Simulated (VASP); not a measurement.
# TiCo3 (Pm-3m) in VASP: a series of runs

TiCo3 is run at these levels: PBEsol; tasks: single point.

Everything below comes from runs of VASP 6.6.1. Logs are shortened: lines on timing, memory, paths and dates and some standing lists are left out, and cuts for length are marked.

## 1. The cell of the first run

The structure is cubic, space group Pm-3m (No. 221). Conventional cell: a = 3.205 Å, b = 3.205 Å, c = 3.205 Å, α = 90.00°, β = 90.00°, γ = 90.00°. Within 3.0 Å of Ti (site symmetry m-3m) lie 12 Co at 2.27 Å. Within 3.0 Å of Co (site symmetry 4/mmm) lie 4 Ti at 2.27 Å and 8 Co at 2.27 Å.

## 2. Single point, PBEsol, collinear spin, ferromagnetic start (8.23 Å³/atom)

INCAR

```
  ALGO = Normal
  EDIFF = 1E-6
  ENCUT = 520
  GGA = PS
  ISIF = 2
  ISMEAR = 0
  ISPIN = 2
  LASPH = True
  LCHARG = False
  LMAXMIX = 4
  LORBIT = 11
  LREAL = False
  LWAVE = False
  MAGMOM = 0.4 0.88 0.88 0.88
  NBANDS = 32
  NELM = 150
  NUPDOWN = 3.04
  PREC = Accurate
  SIGMA = 0.15
```

KPOINTS

```
k-points
0
Gamma
  12 12 12
```

POSCAR

```
TiCo3
1.0
    3.2054594305      0.0000000000      0.0000000000
    0.0000000000      3.2054594305      0.0000000000
    0.0000000000      0.0000000000      3.2054594305
Ti Co
1 3
Direct
    0.0000000000      0.0000000000      0.0000000000
    0.0000000000      0.5000000000      0.5000000000
    0.5000000000      0.0000000000      0.5000000000
    0.5000000000      0.5000000000      0.0000000000
```

Potentials or basis: VASP PAW PBE potentials, release 64 (Ti_sv, Co).

The run is started by

```bash
> cat potpaw_PBE.64/Ti_sv/POTCAR potpaw_PBE.64/Co/POTCAR > POTCAR
> mpirun -np 1 vasp_std > vasp.out
```

OUTCAR:

```text
EDIFF = 1E-6
   ENCUT = 520
   GGA = PS
   ISIF = 2
   ISMEAR = 0
   ISPIN = 2
   LASPH = True
   LORBIT = 11
   LREAL = False
   NELM = 150
   NUPDOWN = 3.04
   PREC = Accurate

 ion  position               nearest neighbor table
   1  0.000  0.000  0.000-   2 2.27   3 2.27   4 2.27   2 2.27   3 2.27   2 2.27   4 2.27   2 2.27
                             3 2.27   4 2.27   3 2.27   4 2.27
   2  0.000  0.500  0.500-   1 2.27   3 2.27   4 2.27   1 2.27   4 2.27   1 2.27   3 2.27   1 2.27
                             3 2.27   4 2.27   4 2.27   3 2.27
   3  0.500  0.000  0.500-   1 2.27   2 2.27   4 2.27   1 2.27   4 2.27   2 2.27   4 2.27   4 2.27
                             1 2.27   2 2.27   1 2.27   2 2.27
   4  0.500  0.500  0.000-   1 2.27   2 2.27   3 2.27   2 2.27   3 2.27   1 2.27   3 2.27   3 2.27
                             1 2.27   2 2.27   2 2.27   1 2.27

  LATTYP: Found a simple cubic cell.
 ALAT       =     3.2054594305

  Lattice vectors:

 A1 = (   3.2054594305,   0.0000000000,   0.0000000000)
 A2 = (   0.0000000000,   3.2054594305,   0.0000000000)
 A3 = (   0.0000000000,   0.0000000000,   3.2054594305)

Analysis of symmetry for initial positions (statically):
=====================================================================
 Subroutine PRICEL returns:
 Original cell was already a primitive cell.

 Routine SETGRP: Setting up the symmetry group for a
 simple cubic supercell.

 Subroutine GETGRP returns: Found 48 space group operations
 (whereof 48 operations were pure point group operations)
 out of a pool of 48 trial point group operations.

The static configuration has the point symmetry O_h .

Analysis of symmetry for dynamics (positions and initial velocities):
=====================================================================
 Subroutine PRICEL returns:
 Original cell was already a primitive cell.

 Routine SETGRP: Setting up the symmetry group for a
 simple cubic supercell.

 Subroutine GETGRP returns: Found 48 space group operations
 (whereof 48 operations were pure point group operations)
 out of a pool of 48 trial point group operations.

The dynamic configuration has the point symmetry O_h .

Analysis of structural, dynamic, and magnetic symmetry:
=====================================================================
 Subroutine PRICEL returns:
 Original cell was already a primitive cell.

 Routine SETGRP: Setting up the symmetry group for a
 simple cubic supercell.

 Subroutine GETGRP returns: Found 48 space group operations
 (whereof 48 operations were pure point group operations)
 out of a pool of 48 trial point group operations.

The overall configuration has the point symmetry O_h .

 Subroutine INISYM returns: Found 48 space group operations
 (whereof 48 operations are pure point group operations),
 and found     1 'primitive' translations

----------------------------------------------------------------------------------------

                                     Primitive cell

  volume of cell :      32.9360

  direct lattice vectors                    reciprocal lattice vectors
     3.205459430  0.000000000  0.000000000     0.311967761  0.000000000  0.000000000
     0.000000000  3.205459430  0.000000000     0.000000000  0.311967761  0.000000000
     0.000000000  0.000000000  3.205459430     0.000000000  0.000000000  0.311967761

  length of vectors
     3.205459430  3.205459430  3.205459430     0.311967761  0.311967761  0.311967761

  position of ions in fractional coordinates (direct lattice)
     0.000000000  0.000000000  0.000000000
     0.000000000  0.500000000  0.500000000
     0.500000000  0.000000000  0.500000000
     0.500000000  0.500000000  0.000000000

  ion indices of the primitive-cell ions
   primitive index   ion index
                 1           1
                 2           2
                 3           3
                 4           4

----------------------------------------------------------------------------------------

 KPOINTS: k-points

Automatic generation of k-mesh.
 Grid dimensions read from file:
 generate k-points for:   12   12   12

 Generating k-lattice:

  Cartesian coordinates                     Fractional coordinates (reciprocal lattice)
     0.025997313  0.000000000  0.000000000     0.083333333  0.000000000  0.000000000
     0.000000000  0.025997313  0.000000000     0.000000000  0.083333333  0.000000000
     0.000000000  0.000000000  0.025997313     0.000000000  0.000000000  0.083333333

  Length of vectors
     0.025997313  0.025997313  0.025997313

  Shift w.r.t. Gamma in fractional coordinates (k-lattice)
     0.000000000  0.000000000  0.000000000

 Subroutine IBZKPT returns following result:
 ===========================================

 Found     84 irreducible k-points:

 Following reciprocal coordinates:
            Coordinates               Weight
  0.000000  0.000000  0.000000      1.000000
  0.083333  0.000000  0.000000      6.000000
  0.166667  0.000000  0.000000      6.000000
  0.250000  0.000000  0.000000      6.000000
  0.333333  0.000000  0.000000      6.000000
  0.416667  0.000000  0.000000      6.000000
[... 16 lines left out ...]
  0.333333  0.333333  0.000000     12.000000
  0.416667  0.333333  0.000000     24.000000
 [... further k-points ...]
   k-points           NKPTS =     84   k-points in BZ     NKDIM =     84   number of bands    NBANDS=     32
   number of dos      NEDOS =    301   number of ions     NIONS =      4
   total plane-waves  NPLWV =  13824
   dimension x,y,z NGX =    24 NGY =   24 NGZ =   24
   dimension x,y,z NGXF=    48 NGYF=   48 NGZF=   48
   ions per type =               1   3
   NGX,Y,Z   is equivalent  to a cutoff of  12.45, 12.45, 12.45 a.u.
   NGXF,Y,Z  is equivalent  to a cutoff of  24.89, 24.89, 24.89 a.u.
 SYSTEM =  unknown system
   PREC   = accura    normal or accurate (medium, high low for compatibility)
   ISTART =      0    job   : 0-new  1-cont  2-samecut
   ICHARG =      2    charge: 1-file 2-atom 10-const
   ISPIN  =      2    spin polarized calculation?
   LNONCOLLINEAR =      F non collinear calculations
   LSORBIT =      F    spin-orbit coupling
   LASPH  =      T    aspherical Exc in radial PAW
   ENCUT  =  520.0 eV  38.22 Ry    6.18 a.u.   5.96  5.96  5.96*2*pi/ulx,y,z
   NELM   =    150;   NELMIN=  2; NELMDL= -5     # of ELM steps
   EDIFF  = 0.1E-05   stopping-criterion for ELM
   LREAL  =      F    real-space projection
   EDIFFG = 0.1E-04   stopping-criterion for IOM
   NSW    =      0    number of steps for IOM
   IBRION =     -1    ionic relax: 0-MD 1-quasi-New 2-CG
   NFREE  =      0    steps in history (QN), initial steepest desc. (CG)
   ISIF   =      2    stress and relaxation
   ISYM   =      2    0-nonsym 1-usesym 2-fastsym
   POTIM  = 0.5000    time-step for ionic-motion
   TEBEG  =    0.0;   TEEND  =   0.0 temperature during run
   PSTRESS=    0.0 pullay stress
   NELECT =      39.0000    total number of electrons
   NUPDOWN=       3.0400    fix difference up-down
   EMIN   =  10.00;   EMAX   =-10.00  energy-range for DOS
   EFERMI =   0.00;   METHOD = LEGACY
   ISMEAR =     0;   SIGMA  =   0.15  broadening in eV -4-tet -1-fermi 0-gaus
   EFERMI_NEDOS =   21; number of points for ismear=-14 and -15
   IALGO  =     38    algorithm
   IMIX   =      4    mixing-type and parameters
     AMIX     =   0.40;   BMIX     =  1.00
     AMIX_MAG =   1.60;   BMIX_MAG =  1.00
  volume/ion in A,a.u.               =       8.23        55.57
  Fermi-wavevector in a.u.,A,eV,Ry     =   1.731966  3.272942 40.813491  2.999707
  Thomas-Fermi vector in A             =   2.806232
   LORBIT       =     11    0 simple, 1 ext, 2 COOP (PROOUT), +10 PAW based schemes
   GGA     = PS    functional components
   LHFCALC =     F    Hartree Fock is set to
   AEXX    =    0.0000 exact exchange contribution
   IVDW    =     0    specifies the selected vdW correction
   LEPSILON=     F    determine dielectric tensor
   LRPA    =     F    only Hartree local field effects (RPA)
 spin polarized calculation
 Gauss-broadening in eV      SIGMA  =   0.15
  energy-cutoff  :      520.00
  volume of cell :       32.94
 maximum number of plane-waves:       912
 NGX is ok and might be reduce to    24

 number of electron      38.9999983 magnetization       3.0399995

 Free energy of the ion-electron system (eV)
  ---------------------------------------------------
  ext. energy  EPLUGINS =         0.00000000
  ---------------------------------------------------
  free energy    TOTEN  =       -28.67832036 eV

  energy without entropy =      -28.64227796  energy(sigma->0) =      -28.66029916

 E-fermi :  15.3342     XC(G=0): -15.4304

 val. band max:       17.2523504625   @ k =   0.4167   0.0833   0.0000
 cond. band min:      15.3342604694   @ k =   0.4167   0.3333   0.2500
 fundamental gap:     -1.9180899932
 Fermi energy:        17.2655921544

 spin component 1

 k-point     1 :       0.0000    0.0000    0.0000
  band No.  band energies     occupation
      1     -39.9630      1.00000
      2     -16.4191      1.00000
      3     -16.4191      1.00000
      4     -16.4191      1.00000
      5       5.8192      1.00000
      6       8.5946      1.00000
[... 805 lines left out ...]
     30      31.1296      0.00000
     31      32.0200      0.00000

 [... further k-points ...]

 spin component 2

 k-point     1 :       0.0000    0.0000    0.0000
  band No.  band energies     occupation
      1     -39.9937      1.00000
      2     -16.4499      1.00000
      3     -16.4499      1.00000
      4     -16.4499      1.00000
      5       6.0384      1.00000
      6       9.1163      1.00000
[... 805 lines left out ...]
     30      31.5608      0.00000
     31      32.3893      0.00000

 [... further k-points ...]

 [bands above 31 left out]

------------------------ aborting loop because EDIFF is reached ----------------------------------------

  FORCE on cell =-STRESS in cart. coord.  units (eV):
  Direction    XX          YY          ZZ          XY          YZ          ZX
  --------------------------------------------------------------------------------------
  -------------------------------------------------------------------------------------
  Total       28.4624567     28.4624567     28.4624567     -0.0000000      0.0000000      0.0000000
  in kB     1384.5610551   1384.5610551   1384.5610551     -0.0000000      0.0000000      0.0000000
  external PRESSURE =    1384.5610551 kB  Pullay stress =       0.0000000 kB

 VOLUME and BASIS-vectors are now :
 -----------------------------------------------------------------------------
  energy-cutoff  :      520.00
  volume of cell :       32.94
      direct lattice vectors                 reciprocal lattice vectors
     3.205459430  0.000000000  0.000000000     0.311967761  0.000000000  0.000000000
     0.000000000  3.205459430  0.000000000     0.000000000  0.311967761  0.000000000
     0.000000000  0.000000000  3.205459430     0.000000000  0.000000000  0.311967761

 POSITION                                       TOTAL-FORCE (eV/Angst)
 -----------------------------------------------------------------------------------
      0.00000      0.00000      0.00000         0.000000      0.000000      0.000000
      0.00000      1.60273      1.60273         0.000000      0.000000      0.000000
      1.60273      0.00000      1.60273         0.000000      0.000000      0.000000
      1.60273      1.60273      0.00000         0.000000      0.000000      0.000000
 -----------------------------------------------------------------------------------
    total drift:                                0.000000     -0.000000     -0.000000

  FREE ENERGIE OF THE ION-ELECTRON SYSTEM (eV)
  ---------------------------------------------------
  free  energy   TOTEN  =       -28.6783203641 eV

  energy  without entropy=      -28.6422779565  energy(sigma->0) =      -28.66029916

 total charge

# of ion       s       p       d       tot
------------------------------------------
    1        2.383   6.363   2.504  11.250
    2        0.686   0.855   7.644   9.186
    3        0.686   0.855   7.644   9.186
    4        0.686   0.855   7.644   9.186
--------------------------------------------------
tot          4.442   8.928  25.438  38.807

 magnetization (x)

# of ion       s       p       d       tot
------------------------------------------
    1        0.007   0.001  -0.048  -0.041
    2        0.002   0.043   0.962   1.007
    3        0.002   0.043   0.962   1.007
    4        0.002   0.043   0.962   1.007
--------------------------------------------------
tot          0.012   0.131   2.839   2.981
```

Run time: 75 s. Hardware: 1 thread of Intel Xeon 6975P-C (Granite Rapids), shared host; peak memory 0.23 GiB.

Results:

```
Free energy                                           : -28.6783 eV
Pressure                                              : 138.5 GPa
Net moment                                            : 3.04 μB per cell
Site moments                                          : Ti -0.04; Co +1.01 μB
Valence electrons inside the program's atomic spheres : Ti 11.25; Co 9.19
```

Caveat: the cell stands under pressure; the PAW data sets were made with another functional, which shifts forces and pressure a little; the total moment is fixed, so each spin has its own Fermi level and the state may be an excited one.

## 3. Single point, PBEsol, collinear spin, ferromagnetic start (8.23 Å³/atom)

INCAR

```
PREC = Accurate
ENCUT = 520
EDIFF = 1E-6
ISMEAR = 0
SIGMA = 0.15
LREAL = F
LASPH = T
NELM = 150
ALGO = Normal
ISIF = 2
LWAVE = F
LCHARG = F
ISPIN = 2
MAGMOM = 1 2.2 2.2 2.2
LORBIT = 11
NUPDOWN = 7.6
LMAXMIX = 4
GGA = PS
NBANDS = 32
```

KPOINTS

```
Automatic mesh
0
Gamma
  12 12 12
```

POSCAR is that of step 2.

Potentials or basis: VASP PAW PBE potentials, release 64 (Ti_sv, Co).

The run is started by

```bash
> cat potpaw_PBE.64/Ti_sv/POTCAR potpaw_PBE.64/Co/POTCAR > POTCAR
> mpirun -np 1 vasp_std > vasp.out
```

Run time: 71 s. Hardware: 1 thread of Intel Xeon 6975P-C (Granite Rapids), shared host; peak memory 0.24 GiB.

Results (log left out):

- Free energy: -22.5194 eV
- Pressure: 187.1 GPa
- Net moment: 7.60 μB per cell
- Site moments: Ti +1.17; Co +2.10 μB
- Valence electrons inside the program's atomic spheres: Ti 11.43; Co 9.12

Caveat: the cell stands under pressure; the PAW data sets were made with another functional, which shifts forces and pressure a little; the total moment is fixed, so each spin has its own Fermi level and the state may be an excited one.
